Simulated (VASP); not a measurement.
ZnO: single point with LDA

The system is ZnO.

```xyz
4
Lattice="3.1871 0.0000 0.0000 -1.5936 2.7601 0.0000 0.0000 0.0000 5.1525" Properties=species:S:1:pos:R:3 pbc="T T T"
Zn    0.0000    1.8401    0.0118
Zn    1.5936    0.9200    2.5880
O     0.0000    1.8401    1.9616
O     1.5936    0.9200    4.5379
```

| Quantity | Value |
| --- | --- |
| Program | VASP 6.6.1 |
| Task | single point |
| Functional | LDA |
| Potentials or basis | VASP PAW LDA potentials, release 64 (Zn, O_h) |
| Cutoff | 1340 eV |
| k mesh | 9 × 9 × 6 |
| Occupations | gaussian, width 0.02 eV |
| Spin | no spin polarisation |

| Quantity | Value |
| --- | --- |
| Pressure | 1.1 GPa |
| Band gap on the k mesh | 0.81 eV |

Levels at points of the mesh, in eV from the valence-band top:
| k point | band 14 | band 15 | band 16 | band 17 | band 18 | band 19 | band 20 | band 21 | band 22 | band 23 |
| --- | --- | --- | --- | --- | --- | --- | --- | --- | --- | --- |
| (0.00, 0.00, 0.00) | -0.86 | -0.86 | -0.10 | 0.00 | 0.00 | 0.81 | 5.30 | 8.20 | 12.97 | 12.97 |
| (0.00, 0.00, 0.50) | -2.32 | -0.43 | -0.43 | -0.43 | -0.43 | 3.50 | 3.50 | 10.06 | 10.06 | 13.27 |

Wall time 3.5 min on 1 thread of Intel(R) Xeon(R) Platinum 8488C (Sapphire Rapids), with other jobs on the host, peak memory 0.37 GiB.

Expect the measured gap to be larger: semilocal functionals such as LDA lack the derivative discontinuity.
